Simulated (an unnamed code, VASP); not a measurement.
Sr2AlO: VASP beside the unnamed code

```xyz
8
Lattice="3.8611 -0.0028 -0.0031 -1.9326 3.3106 0.0093 -0.0159 0.0407 16.1472" Properties=species:S:1:pos:R:3 pbc="T T T"
Sr    1.9199    1.1305   14.2525
Sr   -0.0070    2.2174    1.9007
Sr    1.9165    1.1448    4.8433
Sr   -0.0037    2.2039   11.3099
Al   -0.0089    2.2207    7.2965
Al    1.9216    1.1282    8.8569
O    -0.0121    0.0342   12.9633
O    -0.0041    0.0062    3.1843
```

Change from the starting cell: cell x1, atoms moved at random (sigma 0.05 Å) and cell strained at random (1.5 %), then relaxed without symmetry.

Alike in both runs: functional PBE; k mesh 6 × 6 × 2; occupations gaussian, width 0.2 eV; no spin polarisation.

The unnamed code relaxed the structure, and its values are those at the end. VASP's run is a single point on that final structure, the one shown.

|  | VASP | unnamed code |
| --- | --- | --- |
| version | VASP 6.6.1 | unnamed code |
| potentials or method | VASP PAW PBE potentials, release 64 (Sr_sv, Al, O), cutoff 600 eV | scalar-relativistic, plane waves, PAW |
| valence electrons in the cell | 58 | 58 |

The unnamed code gave:

```
gap on the k mesh at the Fermi level (eV) : none
pressure (GPa)                            : 0.0
rms of the force components (eV/Å)        : 0.006
```

Question: What did VASP give for the same quantities?

Answer: gap on the k mesh at the Fermi level (eV): none; pressure (GPa): 0.1; rms of the force components (eV/Å): 0.012.

A gap of «none» marks a metal or a gap that the smearing closes.

How long it took:

- unnamed code: 48 s of wall time on 1 thread of an AMD EPYC 9R45 (Zen 5), started by `dft run input.yaml --threads 1 --pin off --max-ram 2560MiB --backend cpu --events-out ev --progress --plain --runs-dir out`.

Each time is that of a single run on a shared host, so it is rough. The unnamed code's time covers its whole relaxation, of 5 steps. The unnamed code was a development build. These times show the scale of the cost.
